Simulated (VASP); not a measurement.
Si3N, 8 atoms in the cell. The cell holds a slab with vacuum, 8 atoms: a = 3.833 Å, b = 5.421 Å, c = 22.488 Å, α = 90.00°, β = 90.00°, γ = 90.00°. 

- Program: VASP 6.6.1
- Task: single point
- Functional: PBE
- Dispersion: D3(BJ)
- Potentials or basis: VASP PAW PBE potentials, release 64 (Si, N_h)
- Cutoff: 1000 eV
- k mesh: 7 × 5 × 1
- Occupations: gaussian, width 0.05 eV
- Spin: no spin polarisation
- Dipole correction: yes
- Further INCAR settings: ALGO = Normal; EDIFF = 1e-06; NBANDS = 27; NELMDL = -8

Potentials or basis: VASP PAW PBE potentials, release 64 (Si, N_h).

Run with:

```bash
$ cat potpaw_PBE.64/Si/POTCAR potpaw_PBE.64/N_h/POTCAR > POTCAR
$ mpirun -np 1 vasp_std > vasp.out
```

Hardware: 1 thread of AMD EPYC 7571, on a shared host.

Q: Estimate the wall time of this run.

A: It took 24 min on 1 thread of AMD EPYC 7571, on a shared host, peak memory 1.1 GiB. Counts: scf iterations 27, k points 12.
